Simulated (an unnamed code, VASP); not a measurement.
Two plane-wave programs on B

File INCAR:

```
PREC     = Accurate       # precision mode
ENCUT    = 600            # plane-wave cutoff, eV
EDIFF    = 1E-6           # SCF threshold, eV
ISMEAR   = 0              # smearing method
SIGMA    = 0.1            # smearing width, eV
LREAL    = F              # projectors in reciprocal space
LASPH    = T              # aspherical terms in the spheres
NELM     = 100            # most SCF steps
ALGO     = Normal         # electronic algorithm
ISIF     = 3              # what is computed and relaxed
LWAVE    = F              # write WAVECAR
LCHARG   = F              # write CHGCAR
GGA      = PE             # functional
IBRION   = 2              # ionic algorithm
NSW      = 90             # ionic steps
EDIFFG   = -0.04          # ionic threshold
```

The input KPOINTS:

```
Automatic mesh
0
Gamma
  6 6 6
```

Contents of POSCAR:

```
B
1.0
   -2.2453066800      2.2453066800      2.2453066800
    2.2453066800     -2.2453066800      2.2453066800
    2.2453066800      2.2453066800     -2.2453066800
B
8
Direct
    0.2500000000      0.2500000000      0.2500000000
    0.5000000000      0.0000000000      0.2500000000
    0.0000000000      0.2500000000      0.5000000000
    0.2500000000      0.5000000000      0.0000000000
    0.7500000000      0.7500000000      0.7500000000
    0.5000000000      0.0000000000      0.7500000000
    0.0000000000      0.7500000000      0.5000000000
    0.7500000000      0.5000000000      0.0000000000
```

Input for the unnamed code:

```yaml
crystal:
  lattice:
    - [-2.24530668, 2.24530668, 2.24530668]
    - [2.24530668, -2.24530668, 2.24530668]
    - [2.24530668, 2.24530668, -2.24530668]
  atoms:
    - { symbol: B, position: [0.25, 0.25, 0.25] }
    - { symbol: B, position: [0.5, 0.0, 0.25] }
    - { symbol: B, position: [0.0, 0.25, 0.5] }
    - { symbol: B, position: [0.25, 0.5, 0.0] }
    - { symbol: B, position: [0.75, 0.75, 0.75] }
    - { symbol: B, position: [0.5, 0.0, 0.75] }
    - { symbol: B, position: [0.0, 0.75, 0.5] }
    - { symbol: B, position: [0.75, 0.5, 0.0] }
basis:
  ecutwfc: 420
kpoints:
  mp_grid: { grid: [6, 6, 6] }
hamiltonian:
  xc: pbe
scf:
  occupations: { method: gaussian, width: 0.1 }
  lower_state_search: "off"
output:
  forces: true
  stress: true
  eigenvalues: true
relax:
  adjacent_minimum: "off"
  f_tol: 0.04
  max_steps: 70
  cell: { stress_tol: 0.4 }
```

Alike in both runs: task relaxation of cell and atoms; functional PBE; k mesh 6 × 6 × 6; occupations gaussian, width 0.1 eV; no spin polarisation.

|  | VASP | unnamed code |
| --- | --- | --- |
| version | VASP 6.6.1 | unnamed code |
| potentials or method | VASP PAW PBE potentials, release 64 (B), cutoff 600 eV | scalar-relativistic, plane waves, PAW |
| valence electrons in the cell | 24 | 24 |

The unnamed code gave:

* gap on the k mesh at the Fermi level, each at its own relaxed structure (eV): none
* relaxed volume (Å³/atom): 7.77
* relaxed cell length with the largest relative difference (Å): 4.323

Problem. What did VASP give for the same quantities?

Solution. gap on the k mesh at the Fermi level, each at its own relaxed structure (eV): none; relaxed volume (Å³/atom): 7.77; relaxed cell length with the largest relative difference (Å): 4.322.

A gap of «none» marks a metal or a gap that the smearing closes.

Noted on VASP's run: the volume moved by over 15 %.

Run times:

- unnamed code: 7.3 s of wall time on 1 thread of an Arm Neoverse V1, started by `dft run input.yaml --threads 1 --pin off --max-ram 2048MiB --backend cpu --events-out ev --progress --plain --runs-dir out`.

Each run was timed once on a shared host, so it is rough. The unnamed code's time covers its whole relaxation, of 7 steps. The unnamed code was a development build. These times show the scale of the cost.
